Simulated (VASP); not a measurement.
# Hf3Ta2F (R-3m) in VASP: notebook

Hf3Ta2F is run at these levels: PBE; tasks: single point, relaxation of cell and atoms.

Everything below comes from runs of VASP 6.6.1. Logs are shortened: lines on timing, memory, paths and dates and some standing lists are left out, and cuts for length are marked.

**1. The cell of the first run**

Symmetry: R-3m, No. 166, trigonal system. The conventional cell has a = 5.374 Å, b = 5.374 Å, c = 12.333 Å, α = 90.00°, β = 90.00°, γ = 120.00°. Hf (site symmetry 2/m) has 2 F at 2.58 Å and 4 Hf at 2.69 Å and 6 Ta at 2.98 to 3.11 Å within 3.4 Å. Within 3.9 Å of Ta (site symmetry 3m) lie 9 Hf at 2.98 to 3.11 Å and 4 Ta at 3.14 to 3.25 Å and 3 F at 3.14 Å. F (site symmetry -3m) has 6 Hf at 2.58 Å and 6 Ta at 3.14 Å within 3.4 Å.

The cell was generated, and may not be a known phase.

**2. Single point, PBE**

INCAR

```
SYSTEM = Hf3Ta2F
PREC = Accurate ; ENCUT = 520
EDIFF = 1E-6 ; ISMEAR = 0
SIGMA = 0.1 ; LREAL = .False.
LASPH = .True. ; NELM = 100
ALGO = Normal ; ISIF = 2
LWAVE = .False. ; LCHARG = .False.
GGA = PE ; NBANDS = 38
```

KPOINTS

```
regular mesh
0
Gamma
  6 6 6
  0 0 0
```

POSCAR

```
Hf3Ta2F
1.0
    2.6867844800      1.5512157400      4.1109169500
   -2.6867844800      1.5512157400      4.1109169500
    0.0000000000     -3.1024314800      4.1109169500
Hf Ta F
3 2 1
Direct
    0.0000000000      0.5000000000      0.0000000000
    0.5000000000      0.0000000000      0.0000000000
    0.0000000000      0.0000000000      0.5000000000
    0.6272294500      0.6272294500      0.6272294500
    0.3727705500      0.3727705500      0.3727705500
    0.0000000000      0.0000000000      0.0000000000
```

Potentials or basis: VASP PAW PBE potentials, release 64 (Hf_pv, Ta_pv, F).

Launch:

```sh
cat potpaw_PBE.64/Hf_pv/POTCAR potpaw_PBE.64/Ta_pv/POTCAR potpaw_PBE.64/F/POTCAR > POTCAR
mpirun -np 1 vasp_std > vasp.out
```

OUTCAR:

```text
SYSTEM = Hf3Ta2F
   PREC = Accurate
   ENCUT = 520
   EDIFF = 1E-6
   ISMEAR = 0
   LREAL = .False.
   LASPH = .True.
   NELM = 100
   ISIF = 2
   GGA = PE

 ion  position               nearest neighbor table
   1  0.000  0.500  0.000-   6 2.58   6 2.58   3 2.69   3 2.69   2 2.69   2 2.69   4 2.98   5 2.98
                             4 3.11   5 3.11   4 3.11   5 3.11
   2  0.500  0.000  0.000-   6 2.58   6 2.58   3 2.69   3 2.69   1 2.69   1 2.69   4 2.98   5 2.98
                             5 3.11   4 3.11   5 3.11   4 3.11
   3  0.000  0.000  0.500-   6 2.58   6 2.58   2 2.69   1 2.69   1 2.69   2 2.69   4 2.98   5 2.98
                             4 3.11   5 3.11   4 3.11   5 3.11
   4  0.627  0.627  0.627-   3 2.98   2 2.98   1 2.98   1 3.11   2 3.11   2 3.11   1 3.11   3 3.11
                             3 3.11   5 3.14   5 3.25   5 3.25   5 3.25
   5  0.373  0.373  0.373-   3 2.98   2 2.98   1 2.98   2 3.11   1 3.11   2 3.11   1 3.11   3 3.11
                             3 3.11   4 3.14   4 3.25   4 3.25   4 3.25
   6  0.000  0.000  0.000-   3 2.58   3 2.58   1 2.58   2 2.58   1 2.58   2 2.58

  LATTYP: Found a trigonal (rhomboedric) cell.
 ALAT       =     5.1502154599
 COS(alpha) =     0.4556918198

  Lattice vectors:

 A1 = (   2.6867844800,   1.5512157400,   4.1109169500)
 A2 = (  -2.6867844800,   1.5512157400,   4.1109169500)
 A3 = (   0.0000000000,  -3.1024314800,   4.1109169500)

Analysis of symmetry for initial positions (statically):
=====================================================================
 Subroutine PRICEL returns:
 Original cell was already a primitive cell.

 Routine SETGRP: Setting up the symmetry group for a
 trigonal (rhombohedral) supercell.

 Subroutine GETGRP returns: Found 12 space group operations
 (whereof 12 operations were pure point group operations)
 out of a pool of 12 trial point group operations.

The static configuration has the point symmetry D_3d.

Analysis of symmetry for dynamics (positions and initial velocities):
=====================================================================
 Subroutine PRICEL returns:
 Original cell was already a primitive cell.

 Routine SETGRP: Setting up the symmetry group for a
 trigonal (rhombohedral) supercell.

 Subroutine GETGRP returns: Found 12 space group operations
 (whereof 12 operations were pure point group operations)
 out of a pool of 12 trial point group operations.

The dynamic configuration has the point symmetry D_3d.

 Subroutine INISYM returns: Found 12 space group operations
 (whereof 12 operations are pure point group operations),
 and found     1 'primitive' translations

----------------------------------------------------------------------------------------

                                     Primitive cell

  volume of cell :     102.8004

  direct lattice vectors                    reciprocal lattice vectors
     2.686784480  1.551215740  4.110916950     0.186096058  0.107442609  0.081084911
    -2.686784480  1.551215740  4.110916950    -0.186096058  0.107442609  0.081084911
     0.000000000 -3.102431480  4.110916950     0.000000000 -0.214885219  0.081084911

  length of vectors
     5.150215460  5.150215460  5.150215457     0.229674595  0.229674595  0.229674596

  position of ions in fractional coordinates (direct lattice)
     0.000000000  0.500000000  0.000000000
     0.500000000  0.000000000  0.000000000
     0.000000000  0.000000000  0.500000000
     0.627229450  0.627229450  0.627229450
     0.372770550  0.372770550  0.372770550
     0.000000000  0.000000000  0.000000000

  ion indices of the primitive-cell ions
   primitive index   ion index
                 1           1
                 2           2
                 3           3
                 4           4
                 5           5
                 6           6

----------------------------------------------------------------------------------------

 KPOINTS: regular mesh

Automatic generation of k-mesh.
 Grid dimensions read from file:
 generate k-points for:    6    6    6

 Generating k-lattice:

  Cartesian coordinates                     Fractional coordinates (reciprocal lattice)
     0.031016010  0.017907102  0.013514152     0.166666667  0.000000000  0.000000000
    -0.031016010  0.017907102  0.013514152     0.000000000  0.166666667  0.000000000
     0.000000000 -0.035814203  0.013514152     0.000000000  0.000000000  0.166666667

  Length of vectors
     0.038279099  0.038279099  0.038279099

  Shift w.r.t. Gamma in fractional coordinates (k-lattice)
     0.000000000  0.000000000  0.000000000

 Subroutine IBZKPT returns following result:
 ===========================================

 Found     32 irreducible k-points:

 Following reciprocal coordinates:
            Coordinates               Weight
  0.000000  0.000000  0.000000      1.000000
  0.166667 -0.000000 -0.000000      6.000000
  0.333333 -0.000000 -0.000000      6.000000
  0.500000  0.000000 -0.000000      3.000000
  0.166667  0.166667 -0.000000      6.000000
  0.333333  0.166667  0.000000     12.000000
[... 16 lines left out ...]
  0.500000  0.500000  0.166667      6.000000
 -0.333333  0.500000  0.166667     12.000000
 [... further k-points ...]
   k-points           NKPTS =     32   k-points in BZ     NKDIM =     32   number of bands    NBANDS=     38
   number of dos      NEDOS =    301   number of ions     NIONS =      6
   total plane-waves  NPLWV =  64000
   dimension x,y,z NGX =    40 NGY =   40 NGZ =   40
   dimension x,y,z NGXF=    80 NGYF=   80 NGZF=   80
   ions per type =               3   2   1
   NGX,Y,Z   is equivalent  to a cutoff of  12.91, 12.91, 12.91 a.u.
   NGXF,Y,Z  is equivalent  to a cutoff of  25.82, 25.82, 25.82 a.u.
 SYSTEM =  Hf3Ta2F
   PREC   = accura    normal or accurate (medium, high low for compatibility)
   ISTART =      0    job   : 0-new  1-cont  2-samecut
   ICHARG =      2    charge: 1-file 2-atom 10-const
   ISPIN  =      1    spin polarized calculation?
   LNONCOLLINEAR =      F non collinear calculations
   LSORBIT =      F    spin-orbit coupling
   LASPH  =      T    aspherical Exc in radial PAW
   ENCUT  =  520.0 eV  38.22 Ry    6.18 a.u.   9.58  9.58  9.58*2*pi/ulx,y,z
   NELM   =    100;   NELMIN=  2; NELMDL= -5     # of ELM steps
   EDIFF  = 0.1E-05   stopping-criterion for ELM
   LREAL  =      F    real-space projection
   EDIFFG = 0.1E-04   stopping-criterion for IOM
   NSW    =      0    number of steps for IOM
   IBRION =     -1    ionic relax: 0-MD 1-quasi-New 2-CG
   NFREE  =      0    steps in history (QN), initial steepest desc. (CG)
   ISIF   =      2    stress and relaxation
   ISYM   =      2    0-nonsym 1-usesym 2-fastsym
   POTIM  = 0.5000    time-step for ionic-motion
   TEBEG  =    0.0;   TEEND  =   0.0 temperature during run
   PSTRESS=    0.0 pullay stress
   NELECT =      59.0000    total number of electrons
   NUPDOWN=      -1.0000    fix difference up-down
   EMIN   =  10.00;   EMAX   =-10.00  energy-range for DOS
   EFERMI =   0.00;   METHOD = LEGACY
   ISMEAR =     0;   SIGMA  =   0.10  broadening in eV -4-tet -1-fermi 0-gaus
   EFERMI_NEDOS =   21; number of points for ismear=-14 and -15
   IALGO  =     38    algorithm
   IMIX   =      4    mixing-type and parameters
     AMIX     =   0.40;   BMIX     =  1.00
     AMIX_MAG =   1.60;   BMIX_MAG =  1.00
  volume/ion in A,a.u.               =      17.13       115.62
  Fermi-wavevector in a.u.,A,eV,Ry     =   1.360485  2.570944 25.183297  1.850920
  Thomas-Fermi vector in A             =   2.487143
   LORBIT       =      0    0 simple, 1 ext, 2 COOP (PROOUT), +10 PAW based schemes
   GGA     = PE    functional components
   LHFCALC =     F    Hartree Fock is set to
   AEXX    =    0.0000 exact exchange contribution
   IVDW    =     0    specifies the selected vdW correction
   LEPSILON=     F    determine dielectric tensor
   LRPA    =     F    only Hartree local field effects (RPA)
 non-spin polarized calculation
 Gauss-broadening in eV      SIGMA  =   0.10
  energy-cutoff  :      520.00
  volume of cell :      102.80
 maximum number of plane-waves:      2786
 NGX is ok and might be reduce to    40

 number of electron      59.0000009 magnetization

 Free energy of the ion-electron system (eV)
  ---------------------------------------------------
  ext. energy  EPLUGINS =         0.00000000
  ---------------------------------------------------
  free energy    TOTEN  =       -53.42885301 eV

  energy without entropy =      -53.38527519  energy(sigma->0) =      -53.40706410

 E-fermi :   5.5839     XC(G=0): -12.0665

 val. band max:        5.5757232486   @ k =   0.5000   0.3333   0.0000
 cond. band min:       5.5868671249   @ k =  -0.1667   0.1667   0.1667
 fundamental gap:      0.0111438763
 Fermi energy:         5.5839412595

 k-point     1 :       0.0000    0.0000    0.0000
  band No.  band energies     occupation
      1     -28.5393      2.00000
      2     -28.5393      2.00000
      3     -28.4518      2.00000
      4     -28.4320      2.00000
      5     -28.4320      2.00000
      6     -28.3293      2.00000
[... 30 lines left out ...]
     37       8.2110      0.00000
     38       9.6666      0.00000

 k-point     2 :       0.1667   -0.0000   -0.0000
  band No.  band energies     occupation
      1     -28.5453      2.00000
      2     -28.5411      2.00000
      3     -28.4698      2.00000
      4     -28.4268      2.00000
      5     -28.4184      2.00000
      6     -28.3198      2.00000
[... 30 lines left out ...]
     37       8.2998      0.00000
     38      10.0725      0.00000

 k-point     3 :       0.3333   -0.0000   -0.0000
  band No.  band energies     occupation
      1     -28.5562      2.00000
      2     -28.5367      2.00000
      3     -28.4909      2.00000
      4     -28.4172      2.00000
      5     -28.4117      2.00000
      6     -28.3037      2.00000
[... 30 lines left out ...]
     37       8.4946      0.00000
     38       9.1825      0.00000

 k-point     4 :       0.5000    0.0000   -0.0000
  band No.  band energies     occupation
      1     -28.5613      2.00000
      2     -28.5301      2.00000
      3     -28.4999      2.00000
      4     -28.4137      2.00000
      5     -28.4128      2.00000
      6     -28.2966      2.00000
[... 30 lines left out ...]
     37       8.0308      0.00000
     38       8.5183      0.00000
[... 703 lines left out ...]
      4     -28.4283      2.00000
      5     -28.3971      2.00000
      6     -28.2965      2.00000
[... 30 lines left out ...]
     37       8.7500      0.00000
     38       9.0717      0.00000

 k-point    23 :       0.5000    0.5000    0.1667
  band No.  band energies     occupation
      1     -28.5788      2.00000
      2     -28.5501      2.00000
      3     -28.4684      2.00000
      4     -28.4356      2.00000
      5     -28.3913      2.00000
      6     -28.2878      2.00000
[... 30 lines left out ...]
     37       8.8026      0.00000
     38       8.9977      0.00000

 k-point    24 :      -0.3333    0.5000    0.1667
  band No.  band energies     occupation
      1     -28.5796      2.00000
      2     -28.5381      2.00000
      3     -28.4679      2.00000
      4     -28.4468      2.00000
      5     -28.3898      2.00000
      6     -28.2888      2.00000
[... 30 lines left out ...]
     37       8.7665      0.00000
     38       8.8545      0.00000

 [... further k-points ...]

------------------------ aborting loop because EDIFF is reached ----------------------------------------

  FORCE on cell =-STRESS in cart. coord.  units (eV):
  Direction    XX          YY          ZZ          XY          YZ          ZX
  --------------------------------------------------------------------------------------
  -------------------------------------------------------------------------------------
  Total       14.0570845     14.0570845      1.0055794      0.0000000      0.0000000     -0.0000000
  in kB      219.0840961    219.0840953     15.6722723      0.0000000      0.0000000     -0.0000000
  external PRESSURE =     151.2801545 kB  Pullay stress =       0.0000000 kB

 VOLUME and BASIS-vectors are now :
 -----------------------------------------------------------------------------
  energy-cutoff  :      520.00
  volume of cell :      102.80
      direct lattice vectors                 reciprocal lattice vectors
     2.686784480  1.551215740  4.110916950     0.186096058  0.107442609  0.081084911
    -2.686784480  1.551215740  4.110916950    -0.186096058  0.107442609  0.081084911
     0.000000000 -3.102431480  4.110916950     0.000000000 -0.214885219  0.081084911

 POSITION                                       TOTAL-FORCE (eV/Angst)
 -----------------------------------------------------------------------------------
     -1.34339      0.77561      2.05546         0.000000     -0.000000     -0.000000
      1.34339      0.77561      2.05546        -0.000000     -0.000000     -0.000000
      0.00000     -1.55122      2.05546        -0.000000     -0.000000     -0.000000
      0.00000      0.00000      7.73546         0.000000      0.000000     -0.886574
      0.00000      0.00000      4.59729         0.000000      0.000000      0.886574
      0.00000      0.00000      0.00000         0.000000     -0.000000     -0.000000
 -----------------------------------------------------------------------------------
    total drift:                                0.000000      0.000000     -0.000000

  FREE ENERGIE OF THE ION-ELECTRON SYSTEM (eV)
  ---------------------------------------------------
  free  energy   TOTEN  =       -53.4288530106 eV

  energy  without entropy=      -53.3852751942  energy(sigma->0) =      -53.40706410
```

Run time: 1.8 min. Hardware: 1 thread of Intel Xeon Platinum 8259CL at 2.50GHz (Skylake/Cascade Lake), shared host; peak memory 0.3 GiB.

Results:

```yaml
Free_energy: -53.4289 eV
Pressure: 15.1 GPa
Largest_force: 0.887 eV/Å
Band_gap_on_the_k_mesh: zero (an odd number of electrons rules out a gap without spin polarisation)
```

Forces in eV/Å, atoms in the order of the input:
```
Hf   0.000  0.000  0.000
Hf   0.000  0.000  0.000
Hf   0.000  0.000  0.000
Ta   0.000  0.000 -0.887
Ta   0.000  0.000  0.887
F    0.000  0.000  0.000
```

Stress tensor (GPa, compression positive):
```
21.91  0.00  0.00
 0.00 21.91  0.00
 0.00  0.00  1.57
```

Caveat: the stress differs along the axes, from 2 to 22 GPa; spin-orbit coupling is left out, which moves the levels of the heavy elements.

[end of part 1 of 2]

The gap in the log of VASP goes by the Fermi energy; the results here count the filled bands.